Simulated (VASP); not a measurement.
## WC: single point with PBE

The system is WC, a slab with vacuum.

```
W C
1.0
     5.77632    0.00000    0.00000
    -2.88816    5.00244    0.00000
     0.00000    0.00000   16.23846
W C
8 8
Direct
  0.00000 0.00000 0.06158
  0.99698 0.99524 0.23863
  0.99999 0.50000 0.06158
  0.00126 0.50066 0.23961
  0.50001 0.00000 0.06158
  0.49652 0.99514 0.23956
  0.50000 0.50000 0.06158
  0.49437 0.49726 0.23921
  0.34103 0.16512 0.14628
  0.33347 0.17320 0.30919
  0.33712 0.65818 0.14118
  0.32868 0.65174 0.31063
  0.83454 0.16410 0.14213
  0.82846 0.16520 0.30790
  0.83829 0.66300 0.14328
  0.82410 0.66304 0.30994
```

- Program: VASP 6.6.1
- Task: single point
- Functional: PBE
- Potentials or basis: VASP PAW PBE potentials, release 64 (W_sv, C)
- Cutoff: 520 eV
- k mesh: 2 × 2 × 1
- Occupations: fermi-dirac, width 0.1 eV
- Spin: no spin polarisation
- Dipole correction: no
- Further INCAR settings: LREAL = Auto; ALGO = Normal; EDIFF = 1e-06; NBANDS = 86

```json
{
  "Largest force": "1.202 eV/Å",
  "Band gap on the k mesh": "zero (bands 72 and 73 overlap by 0.24 eV)"
}
```

Forces on the atoms (eV/Å):
```
W    0.378 -0.102  0.198
W    0.008  0.231  0.721
W    0.144 -0.148 -0.108
W   -0.436 -0.449  0.355
W    0.061 -0.089  0.140
W    0.050 -0.019  0.520
W    0.508 -0.369  0.004
W    1.002  0.112 -0.094
C   -0.576 -0.152 -1.045
C    0.071 -0.909 -0.097
C   -0.719  0.616  0.233
C   -0.621  0.882 -0.237
C   -0.092  0.025  0.194
C    0.103 -0.026 -0.007
C   -0.396  0.273 -0.330
C    0.515  0.123 -0.448
```

Levels at points of the mesh, in eV from the Fermi level:
| k point | band 70 | band 71 | band 72 | band 73 | band 74 | band 75 | band 76 | band 77 |
| --- | --- | --- | --- | --- | --- | --- | --- | --- |
| (0.00, 0.00, 0.00) | 0.15 | 0.17 | 0.19 | 0.30 | 1.03 | 1.41 | 1.48 | 1.57 |
| (0.50, 0.00, 0.00) | -1.22 | -0.62 | -0.56 | -0.04 | -0.01 | 1.05 | 1.08 | 1.35 |
| (0.00, 0.50, 0.00) | -1.21 | -0.66 | -0.53 | -0.04 | 0.00 | 1.05 | 1.08 | 1.35 |
| (0.50, 0.50, 0.00) | -1.26 | -0.66 | -0.59 | -0.05 | 0.01 | 1.03 | 1.04 | 1.36 |

It took 5 min on 1 thread of AMD EPYC 9R45 96-Core Processor (Zen 5), on a shared host, peak memory 0.59 GiB.

Caveat: the k points lie up to 0.63 Å⁻¹ apart; there is no dipole correction, which matters where the two faces differ; spin-orbit coupling is left out, which moves the levels of the heavy elements.
